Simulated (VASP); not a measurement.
# RaTe (P1) in VASP: relaxation of shape and atoms at fixed volume with PBE

Aim: the relaxation of shape and atoms at fixed volume of RaTe with PBE.

Program: VASP 6.6.1. These are calculated values, not measurements. Logs are shortened: lines on timing, memory, paths and dates and some standing lists are left out, and cuts for length are marked.

### 1 The cell of the first run

The typed cell holds 4 atoms: a = 5.686 Å, b = 5.686 Å, c = 11.371 Å, α = 60.00°, β = 60.00°, γ = 60.00°.

### 2 Relaxation of shape and atoms at fixed volume, PBE

Input file INCAR:

```
PREC = Accurate
ENCUT = 600
EDIFF = 1E-7
ISMEAR = 0
SIGMA = 0.05
LREAL = F
LASPH = T
NELM = 100
ALGO = Normal
ISIF = 4
LWAVE = F
LCHARG = F
GGA = PE
IBRION = 2
NSW = 100
EDIFFG = -0.02
```

Input file KPOINTS:

```
Automatic mesh
0
Gamma
  6 6 3
```

Input file POSCAR:

```
RaTe
1.0
    0.0000000000      4.0204061896      4.0204061896
    4.0204061896      0.0000000000      4.0204061896
    8.0408123792      8.0408123792      0.0000000000
Ra Te
2 2
Direct
   -0.0059460844     -0.0292638096     -0.0040961686
    0.0029549441     -0.0204133894      0.5019036547
    0.2328011932      0.2518538926      0.1108461251
    0.2213345788      0.2793533635      0.6326587631
```

Potentials or basis: VASP PAW PBE potentials, release 64 (Ra_sv, Te).

Launch:

```console
$ cat potpaw_PBE.64/Ra_sv/POTCAR potpaw_PBE.64/Te/POTCAR > POTCAR
$ mpirun -np 1 vasp_std > vasp.out
```

OUTCAR:

```text
PREC = Accurate
   ENCUT = 600
   EDIFF = 1E-7
   ISMEAR = 0
   LREAL = F
   LASPH = T
   NELM = 100
   ISIF = 4
   GGA = PE
   IBRION = 2
   NSW = 100
   EDIFFG = -0.02

 ion  position               nearest neighbor table
   1  0.994  0.971  0.996-   3 3.34   4 3.39   3 3.48   3 3.54
   2  0.003  0.980  0.502-   4 3.25   4 3.63   3 3.63   4 3.64
   3  0.233  0.252  0.111-   1 3.34   1 3.48   1 3.54   2 3.63
   4  0.221  0.279  0.633-   2 3.25   1 3.39   2 3.63   2 3.64

  LATTYP: Found a trigonal (rhomboedric) cell.
 ALAT       =     9.8479437232
 COS(alpha) =     0.8333333333

  Lattice vectors:

 A1 = (   8.0408123792,   4.0204061896,  -4.0204061896)
 A2 = (   4.0204061896,   4.0204061896,  -8.0408123792)
 A3 = (   4.0204061896,   8.0408123792,  -4.0204061896)

Analysis of symmetry for initial positions (statically):
=====================================================================
 Subroutine PRICEL returns:
 Original cell was already a primitive cell.

 Routine SETGRP: Setting up the symmetry group for a
 trigonal (rhombohedral) supercell.

 Subroutine GETGRP returns: Found  1 space group operations
 (whereof  1 operations were pure point group operations)
 out of a pool of 12 trial point group operations.

The static configuration has the point symmetry C_1 .

Analysis of symmetry for dynamics (positions and initial velocities):
=====================================================================
 Subroutine PRICEL returns:
 Original cell was already a primitive cell.

 Routine SETGRP: Setting up the symmetry group for a
 trigonal (rhombohedral) supercell.

 Subroutine GETGRP returns: Found  1 space group operations
 (whereof  1 operations were pure point group operations)
 out of a pool of 12 trial point group operations.

The dynamic configuration has the point symmetry C_1 .

 Subroutine INISYM returns: Found  1 space group operations
 (whereof  1 operations are pure point group operations),
 and found     1 'primitive' translations

----------------------------------------------------------------------------------------

                                     Primitive cell

  volume of cell :     259.9380

  direct lattice vectors                    reciprocal lattice vectors
[... 130 lines left out ...]
     AMIX_MAG =   1.60;   BMIX_MAG =  1.00
  volume/ion in A,a.u.               =      64.98       438.54
  Fermi-wavevector in a.u.,A,eV,Ry     =   0.814395  1.538983  9.023909  0.663239
  Thomas-Fermi vector in A             =   1.924294
   LORBIT       =      0    0 simple, 1 ext, 2 COOP (PROOUT), +10 PAW based schemes
   GGA     = PE    functional components
   LHFCALC =     F    Hartree Fock is set to
   AEXX    =    0.0000 exact exchange contribution
   IVDW    =     0    specifies the selected vdW correction
   LEPSILON=     F    determine dielectric tensor
   LRPA    =     F    only Hartree local field effects (RPA)
 conjugate gradient relaxation of ions
 non-spin polarized calculation
 Gauss-broadening in eV      SIGMA  =   0.05
  energy-cutoff  :      600.00
  volume of cell :      259.94
 maximum number of plane-waves:      8704
 NGX is ok and might be reduce to    48
   NGX = 23   NGY = 23   NGZ = 45

--------------------------------------- Ionic step        1  -------------------------------------------

 number of electron      32.0000000 magnetization

 Free energy of the ion-electron system (eV)
  ---------------------------------------------------
  ext. energy  EPLUGINS =         0.00000000
  ---------------------------------------------------
  free energy    TOTEN  =       -14.51771657 eV

  energy without entropy =      -14.51771657  energy(sigma->0) =      -14.51771657

------------------------ aborting loop because EDIFF is reached ----------------------------------------

  FORCE on cell =-STRESS in cart. coord.  units (eV):
  Direction    XX          YY          ZZ          XY          YZ          ZX
  --------------------------------------------------------------------------------------
  -------------------------------------------------------------------------------------
  Total        0.3457758      0.5900345      0.7026696     -0.8706402     -1.5112287      1.0519521
  in kB        2.1312551      3.6367897      4.3310375     -5.3663561     -9.3147451      6.4839065
  external PRESSURE =       3.3663608 kB  Pullay stress =       0.0000000 kB
[... 95 lines left out ...]
  FREE ENERGIE OF THE ION-ELECTRON SYSTEM (eV)
  ---------------------------------------------------
  free  energy   TOTEN  =       -14.6404333670 eV

  energy  without entropy=      -14.6404333670  energy(sigma->0) =      -14.64043337

[... ionic steps 4 to 12 ...]

--------------------------------------- Ionic step       13  -------------------------------------------

 number of electron      31.9999999 magnetization

------------------------ aborting loop because EDIFF is reached ----------------------------------------
[... 71 lines left out ...]
--------------------------------------- Ionic step       15  -------------------------------------------

 number of electron      31.9999999 magnetization

 Free energy of the ion-electron system (eV)
  ---------------------------------------------------
  ext. energy  EPLUGINS =         0.00000000
  ---------------------------------------------------
  free energy    TOTEN  =       -14.68325886 eV

  energy without entropy =      -14.68325886  energy(sigma->0) =      -14.68325886

 E-fermi :   0.8501     XC(G=0):  -6.6442

 val. band max:        0.5499800419   @ k =   0.5000   0.1667   0.3333
 cond. band min:       2.6337504317   @ k =   0.0000   0.0000   0.0000
 fundamental gap:      2.0837703897
 Fermi energy:         0.8500849780

 k-point     1 :       0.0000    0.0000    0.0000
  band No.  band energies     occupation
      1     -28.3648      2.00000
      2     -28.3631      2.00000
      3     -10.3969      2.00000
      4     -10.1244      2.00000
      5     -10.1232      2.00000
      6     -10.1044      2.00000
[... 541 lines left out ...]
     19       4.5120      0.00000
     20       4.6104      0.00000

 [... further k-points ...]

------------------------ aborting loop because EDIFF is reached ----------------------------------------

  FORCE on cell =-STRESS in cart. coord.  units (eV):
  Direction    XX          YY          ZZ          XY          YZ          ZX
  --------------------------------------------------------------------------------------
  -------------------------------------------------------------------------------------
  Total       -0.0267337     -0.0356394     -0.0464325      0.0066087     -0.0084217     -0.0044127
  in kB       -0.1647781     -0.2196702     -0.2861958      0.0407340     -0.0519087     -0.0271987
  external PRESSURE =      -0.2235480 kB  Pullay stress =       0.0000000 kB
[... 19 lines left out ...]
  FREE ENERGIE OF THE ION-ELECTRON SYSTEM (eV)
  ---------------------------------------------------
  free  energy   TOTEN  =       -14.6832588644 eV

  energy  without entropy=      -14.6832588644  energy(sigma->0) =      -14.68325886

 reached required accuracy - stopping structural energy minimisation
```

OSZICAR:

```text
N       E                     dE             d eps       ncg     rms          rms(c)
DAV:   1     0.273106290294E+03    0.27311E+03   -0.12020E+04  2248   0.140E+03
DAV:   2     0.199251603787E+02   -0.25318E+03   -0.24605E+03  3516   0.287E+02
DAV:   3    -0.142999305455E+02   -0.34225E+02   -0.34079E+02  2684   0.102E+02
[... 199 lines left out ...]
DAV:   5    -0.146832565260E+02   -0.20057E-06   -0.34076E-05  2780   0.328E-02    0.156E-02
DAV:   6    -0.146832568107E+02   -0.28475E-06   -0.16804E-06  2804   0.790E-03    0.162E-02
DAV:   7    -0.146832570086E+02   -0.19785E-06   -0.10481E-07  1752   0.250E-03    0.134E-02
DAV:   8    -0.146832588027E+02   -0.17941E-05   -0.46843E-06  2376   0.134E-02    0.126E-02
DAV:   9    -0.146832588644E+02   -0.61743E-07   -0.83996E-07  2688   0.491E-03
  15 F= -.14683259E+02 E0= -.14683259E+02  d E =-.906420E-03
```

Run time: 86 min. Hardware: 1 thread of Intel Xeon Platinum 8488C (Sapphire Rapids), shared host; peak memory 0.86 GiB.

What came out:

| Property | Result |
| --- | --- |
| Free energy | -14.6833 eV |
| Energy gained by relaxing | 41.4 meV/atom |
| Ionic steps | 15 |
| Pressure after relaxing | 0.0 GPa |
| Largest force after relaxing | 0.018 eV/Å |
| Band gap on the k mesh | 2.08 eV (least direct gap 2.35 eV) |

Forces on the atoms (eV/Å):
```
Ra   0.015 -0.003  0.009
Ra  -0.004  0.001 -0.018
Te  -0.004  0.005  0.008
Te  -0.007 -0.004  0.000
```

The path:
```csv
step,energy change (eV),largest force (eV/Å),pressure (GPa),volume (Å³)
1,0.0000,0.8823,0.34,259.94
2,-0.1156,0.3943,-0.02,259.94
3,-0.1227,0.3197,-0.05,259.94
4,-0.1367,0.2378,-0.06,259.94
5,-0.1550,0.1411,-0.05,259.94
6,-0.1586,0.1042,-0.05,259.94
7,-0.1589,0.0969,-0.04,259.94
8,-0.1591,0.0960,-0.04,259.94
9,-0.1621,0.0581,-0.03,259.94
10,-0.1639,0.0406,-0.02,259.94
11,-0.1640,0.0439,-0.02,259.94
12,-0.1646,0.0471,-0.01,259.94
13,-0.1646,0.0485,-0.01,259.94
14,-0.1653,0.0267,-0.01,259.94
15,-0.1655,0.0181,-0.02,259.94
```

Final structure:
```
CELL_PARAMETERS angstrom
0.00425 4.03216 4.01456
4.00181 -0.00424 4.02368
8.00874 8.08270 -0.00943
ATOMIC_POSITIONS crystal
Ra 0.98619 0.98349 0.99745
Ra 0.99126 0.00675 0.49730
Te 0.23409 0.23397 0.12318
Te 0.23960 0.25732 0.62338
```

Levels at points of the mesh, in eV from the valence-band top:
| k point | band 14 | band 15 | band 16 | band 17 | band 18 | band 19 |
| --- | --- | --- | --- | --- | --- | --- |
| (0.00, 0.00, 0.00) | -0.47 | -0.28 | -0.27 | 2.08 | 3.98 | 4.04 |
| (0.50, 0.00, 0.00) | -0.28 | -0.01 | 0.00 | 3.00 | 3.80 | 3.98 |
| (0.00, 0.50, 0.00) | -0.28 | -0.02 | -0.01 | 3.02 | 3.79 | 3.98 |
| (0.50, 0.50, 0.00) | -0.28 | -0.01 | -0.01 | 3.01 | 3.79 | 3.98 |

Caveat: spin-orbit coupling is left out, which moves the levels of the heavy elements. A k mesh can miss the band edges.
